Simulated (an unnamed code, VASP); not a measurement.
SiC: VASP beside the unnamed code

```
CELL_PARAMETERS angstrom
3.07600 0.00000 0.00000
-1.53800 2.66389 0.00000
0.00000 0.00000 5.04800
ATOMIC_POSITIONS crystal
Si 0.66667 0.33333 0.50000
Si 0.33333 0.66667 0.00000
C 0.66667 0.33333 0.88500
C 0.33333 0.66667 0.38500
```

Alike in both runs: task single point; functional PBE-based screened hybrid with a share of 0.35 of exact exchange and HFSCREEN = 0.2078699; k mesh 6 × 6 × 3; occupations fermi-dirac, width 0.05 eV; no spin polarisation.

```csv
,VASP,unnamed code
version,VASP 6.6.1,unnamed code
potentials or method,"VASP PAW PBE potentials, release 64 (Si, C)",unnamed-code PAW
plane-wave cutoff (eV),520,420
valence electrons in the cell,16,16
```

|  | VASP | unnamed code | unnamed code less VASP |
| --- | --- | --- | --- |
| gap on the k mesh at the Fermi level (eV) | 3.55 | 3.55 | -0.007 |
| least direct gap on the mesh (eV) | 5.64 | 5.64 | -0.007 |
| pressure (GPa) | -3.3 | -2.8 | +0.53 |
| traceless stress, the component that is largest in VASP (GPa) | -3.16 | -3.26 | -0.104 |
| rms of the force components (eV/Å) | 0.450 | 0.450 | -0.0003 |

VASP's potentials were made for PBE, not for PBE-based screened hybrid. Atom by atom the forces differ by 0.000 eV/Å (rms over components). With one functional, cell and mesh, what is left measures potentials, basis and numerics.

Noted on the unnamed code's run: odd divisions of the mesh miss points on the zone boundary, where band edges often lie, so the gap on the mesh can be too wide.

Run times:

|  | VASP | unnamed code |
| --- | --- | --- |
| wall time | not given | 17 s |
| run on | 1 core | 1 thread |
| processor | AMD EPYC 9R45 (Zen 5) | Intel Xeon at 2.3 GHz |
| launch command | `mpirun -np 1 vasp_std > vasp.out` | `dft run input.yaml --threads 1 --pin off --max-ram 3584MiB --backend cpu --events-out ev --progress --plain --runs-dir out` |

Each time is that of a single run on a shared host, so it is rough. A time includes anything else that the run computed. The unnamed code was a development build.
